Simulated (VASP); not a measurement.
Set up this calculation in VASP 6.6.1, as the native input.

```yaml
Task: single point
Functional: PBE
Potentials_or_basis: VASP PAW PBE potentials, release 64 (Al, Ni)
Cutoff: 600 eV
k_mesh: 15 × 15 × 10
Occupations: gaussian, width 0.1 eV
Spin: no spin polarisation
Hubbard_terms: Ni d U = 1.0 eV
Dipole_correction: no
Further_INCAR_settings: ALGO = Normal; EDIFF = 1e-06; NBANDS = 24
```

The structure of AlNi3 lies in POSCAR:

```
AlNi3
1.0
    4.1220232029      0.0000000000      0.0000000000
   -2.0610116015      3.5697768087      0.0000000000
    0.0000000000      0.0000000000      4.4477555238
Al Ni
1 3
Direct
    0.0000000000      0.0000000000      0.0000000000
    0.0000000000      0.0000000000      0.5000000000
    0.3333333333      0.6666666667      0.0000000000
    0.6666666667      0.3333333333      0.0000000000
```

The input as run:

INCAR

```
SYSTEM = AlNi3
PREC = Accurate ; ENCUT = 600
EDIFF = 1E-6 ; ISMEAR = 0
SIGMA = 0.1 ; LREAL = .False.
LASPH = .True. ; NELM = 200
ALGO = Normal ; ISIF = 2
LWAVE = .False. ; LCHARG = .False.
LMAXMIX = 4 ; LDAU = .True.
LDAUTYPE = 2 ; LDAUL = -1 2
LDAUU = 0 1 ; LDAUJ = 0 0
LDAUPRINT = 1 ; GGA = PE
NBANDS = 24 ; GGA_COMPAT = .False.
```

KPOINTS

```
regular mesh
0
Gamma
  15 15 10
  0 0 0
```

Potentials or basis: VASP PAW PBE potentials, release 64 (Al, Ni).

Command:

```console
$ cat potpaw_PBE.64/Al/POTCAR potpaw_PBE.64/Ni/POTCAR > POTCAR
$ mpirun -np 1 vasp_std > vasp.out
```

It gave:

```json
{
  "Pressure": "-0.8 GPa",
  "Band gap on the k mesh": "zero (an odd number of electrons rules out a gap without spin polarisation)"
}
```

Caveat: U without spin polarisation on a metal has little footing; the U is typed as a test and isn't derived for this compound.

Wall time 9.5 min on 1 thread of Intel Xeon 8259CL, with other jobs on the host, peak memory 0.4 GiB.
